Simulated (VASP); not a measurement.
Ti, 6 atoms in the cell. The cell holds a slab with vacuum, 6 atoms: a = 2.939 Å, b = 5.501 Å, c = 19.837 Å, α = 90.00°, β = 90.00°, γ = 105.49°. 

- Program: VASP 6.6.1
- Task: single point
- Functional: PBE
- Potentials or basis: VASP PAW PBE potentials, release 64 (Ti_sv)
- Cutoff: 400 eV
- k mesh: 12 × 7 × 1
- Occupations: gaussian, width 0.1 eV
- Spin: no spin polarisation
- Dipole correction: yes
- Further INCAR settings: ALGO = Normal; EDIFF = 1e-06; NBANDS = 45; ISYM = 0; NELMDL = -8

Potentials or basis: VASP PAW PBE potentials, release 64 (Ti_sv).

Command:

```sh
$ cat potpaw_PBE.64/Ti_sv/POTCAR > POTCAR
$ mpirun -np 1 vasp_std > vasp.out
```

Hardware: 1 thread of Oxide Virtual Turin-like Processor, with other jobs on the host.

Task: How long does it take, and how much memory?

Result: Wall time 26 min on 1 thread of Oxide Virtual Turin-like Processor, with other jobs on the host, peak memory 0.44 GiB. Counts: scf iterations 37, k points 43.
